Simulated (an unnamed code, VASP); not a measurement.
## Two plane-wave programs on CsI

```xyz
2
Lattice="0.0000 3.9273 3.9273 3.9273 0.0000 3.9273 3.9273 3.9273 0.0000" Properties=species:S:1:pos:R:3 pbc="T T T"
Cs    0.0000    0.0000    0.0000
I     3.9273    3.9273    3.9273
```

Alike in both runs: functional PBE; k mesh 6 × 6 × 6; no spin polarisation.

The unnamed code relaxed the structure, and its values are those at the end. VASP's run is a single point on that final structure, the one shown.

|  | VASP | unnamed code |
| --- | --- | --- |
| version | VASP 6.6.1 | unnamed code |
| potentials or method | VASP PAW PBE potentials, release 64 (Cs_sv, I), cutoff 500 eV | scalar-relativistic, plane waves, PAW |
| occupations | gaussian, width 0.01 eV | fixed |
| valence electrons in the cell | 16 | 26 |

The unnamed code gave:

```
gap on the k mesh at the Fermi level (eV) : 3.87
least direct gap on the mesh (eV)         : 3.87
pressure (GPa)                            : 0.0
```

Q: Estimate VASP's values.

A: gap on the k mesh at the Fermi level (eV): 3.86; least direct gap on the mesh (eV): 3.86; pressure (GPa): 0.0.

VASP's potentials hold 16 valence electrons a cell and the unnamed code's 26, so a difference there can come from the potentials and not from the codes.

Spin-orbit coupling is off throughout.
